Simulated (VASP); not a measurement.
Here is a VASP 6.6.1 calculation.

File INCAR:

```
SYSTEM = Zr3Si2
PREC = Accurate
ENCUT = 520
EDIFF = 1E-6
ISMEAR = 0
SIGMA = 0.1
LREAL = .FALSE.
LASPH = .TRUE.
NELM = 80
ALGO = Fast
ISIF = 2
LWAVE = .FALSE.
LCHARG = .FALSE.
GGA = PE
NBANDS = 30
```

KPOINTS

```
regular mesh
0
G
  12 12 8
  0 0 0
```

Contents of POSCAR:

```
Zr3Si2
1.0
    4.6729901228      0.0000000000      0.0000000000
   -2.3364950614      4.0469281580      0.0000000000
    0.0000000000      0.0000000000      5.5155114878
Zr Si
3 2
Direct
    0.6666666667      0.3333333333      0.7097935536
    0.3333333333      0.6666666667      0.2902064464
    0.0000000000      0.0000000000      0.0000000000
    0.6666666667      0.3333333333      0.2190651423
    0.3333333333      0.6666666667      0.7809348577
```

Potentials or basis: VASP PAW PBE potentials, release 64 (Zr_sv, Si).

Launch:

```sh
$ cat potpaw_PBE.64/Zr_sv/POTCAR potpaw_PBE.64/Si/POTCAR > POTCAR
$ mpirun -np 1 vasp_std > vasp.out
```

Problem. Estimate the pressure.

Solution. 0.0 GPa.

Problem. What does it give for the band gap on the k mesh?

Solution. Zero (bands 22 and 23 overlap by 0.81 eV).

Forces in eV/Å, atoms in the order of the input:
```
Zr   0.000  0.000  0.003
Zr   0.000  0.000 -0.003
Zr   0.000  0.000  0.000
Si   0.000  0.000 -0.002
Si   0.000  0.000  0.002
```

Run time: the PBE single point behind this (5 atoms in its input) took 19 min (wall time) on one MPI rank of Intel Xeon 8259CL. The host was shared with other jobs.
